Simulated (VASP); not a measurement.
Wanted: the native input for a VASP 6.6.1 run.

```
Task                   : single point
Functional             : PBEsol
Potentials or basis    : VASP PAW PBE potentials, release 64 (Al, Co)
Cutoff                 : 520 eV
k mesh                 : 22 × 16 × 16
Occupations            : gaussian, width 0.15 eV
Spin                   : no spin polarisation
Dipole correction      : no
Further INCAR settings : ALGO = Fast; EDIFF = 1e-06; NBANDS = 20
```

The structure of AlCo lies in POSCAR:

```
AlCo
1.0
   -2.8225855360      0.0000000000      0.0000000000
    0.0000000000      2.8225855360      2.8225855360
    0.0000000000      2.8225855360     -2.8225855360
Al Co
2 2
Direct
    0.0000000000      0.0441982898     -0.0441982898
    0.0000000000      0.4558017102      0.5441982898
    0.5000000000      0.5531427651      0.0531427651
    0.5000000000     -0.0531427651      0.4468572349
```

This cell differs from its parent crystal: atoms displaced along a vibrational mode.

The input as run:

INCAR

```
PREC = Accurate
ENCUT = 520
EDIFF = 1E-6
ISMEAR = 0
SIGMA = 0.15
LREAL = F
LASPH = T
NELM = 100
ALGO = Fast
ISIF = 2
LWAVE = F
LCHARG = T
GGA = PS
LELF = T
LVHAR = T
NBANDS = 20
```

KPOINTS

```
regular mesh
0
Gamma
  22 16 16
```

Potentials or basis: VASP PAW PBE potentials, release 64 (Al, Co).

Command:

```bash
$ cat potpaw_PBE.64/Al/POTCAR potpaw_PBE.64/Co/POTCAR > POTCAR
$ mpirun -np 1 vasp_std > vasp.out
```

Results of the run:

```json
{
 "Pressure": "8.9 GPa",
 "Largest force": "2.664 eV/Å",
 "Band gap on the k mesh": "zero (bands 12 and 13 overlap by 1.01 eV)"
}
```

Caveat: the cell differs from its parent crystal (atoms displaced along a vibrational mode); the stress differs along the axes, from -6 to 22 GPa; the PAW data sets were made with another functional, which shifts forces and pressure a little; the run has no spin polarisation.

It took 24 min on 1 thread of Oxide Virtual Turin-like Processor, with other jobs on the host, peak memory 0.71 GiB.
